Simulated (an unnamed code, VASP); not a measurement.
# One calculation of SnTe, two programs

```
Te Sn
1.0
     0.00000    3.15085    3.15085
     3.15085    0.00000    3.15085
     3.15085    3.15085    0.00000
Te Sn
1 1
Direct
  0.50000 0.50000 0.50000
  0.00000 0.00000 0.00000
```

Alike in both runs: task single point; functional PBE-based screened hybrid with a share of 0.05 of exact exchange and HFSCREEN = 0.2; k mesh 4 × 4 × 4; occupations fermi-dirac, width 0.05 eV; no spin polarisation.

|  | VASP | unnamed code |
| --- | --- | --- |
| version | VASP 6.6.1 | unnamed code |
| potentials or method | VASP PAW PBE potentials, release 64 (Te, Sn_d) | unnamed-code PAW |
| plane-wave cutoff (eV) | 520 | 420 |
| valence electrons in the cell | 20 | 30 |

VASP gave:

| Item | Value |
| --- | --- |
| pressure (GPa) | 1.5 |

Q: What did the unnamed code give for the same quantities?

A: Pressure (GPa): 1.6.

VASP's potentials were made for PBE, not for PBE-based screened hybrid. VASP's potentials hold 20 valence electrons a cell and the unnamed code's 30, so a difference there can come from the potentials and not from the codes.

The k mesh is coarse, so the values compare programs but aren't converged. Neither program's run includes spin-orbit coupling.

How long it took:

|  | VASP | unnamed code |
| --- | --- | --- |
| wall time | not given | 9.4 s |
| run on | 1 core | 2 threads |
| processor | Intel Xeon Platinum 8259CL (Skylake/Cascade Lake) | AMD EPYC 7R13 (Zen 3) |
| GPUs | none | 1 NVIDIA H100 GPU |
| launch command | `mpirun -np 1 vasp_std > vasp.out` | not recorded |

Each time is that of a single run on a host shared with other jobs, which can slow it. A run may also have computed things that aren't shown. The unnamed code was a development build.
